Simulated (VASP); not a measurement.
NbSi (rocksalt type), 2 atoms in the cell. The structure is cubic, space group Fm-3m (No. 225). Conventional cell: a = 5.147 Å, b = 5.147 Å, c = 5.147 Å, α = 90.00°, β = 90.00°, γ = 90.00°. Within 3.4 Å of Nb (site symmetry m-3m) lie 6 Si at 2.57 Å. Within 3.4 Å of Si (site symmetry m-3m) lie 6 Nb at 2.57 Å. 

```yaml
Program: VASP 6.6.1
Task: single point
Functional: PBE
Potentials_or_basis: VASP PAW PBE potentials, release 64 (Nb_sv, Si)
Cutoff: 520 eV
k_mesh: 14 × 14 × 14
Occupations: fermi-dirac, width 0.05 eV
Spin: no spin polarisation
Dipole_correction: no
Further_INCAR_settings: ALGO = Normal; EDIFF = 1e-07; NBANDS = 16
```

Potentials or basis: VASP PAW PBE potentials, release 64 (Nb_sv, Si).

Run with:

```sh
$ cat potpaw_PBE.64/Nb_sv/POTCAR potpaw_PBE.64/Si/POTCAR > POTCAR
$ mpirun -np 1 vasp_std > vasp.out
```

Hardware: 1 thread of AMD EPYC 7R43 64-Core Processor (Zen 3), with other jobs on the host.

Question: Estimate the wall time of this run.

Answer: Run time: 57 s on 1 thread of AMD EPYC 7R43 64-Core Processor (Zen 3) (shared host), peak memory 0.16 GiB. Counts: scf iterations 14, k points 104.
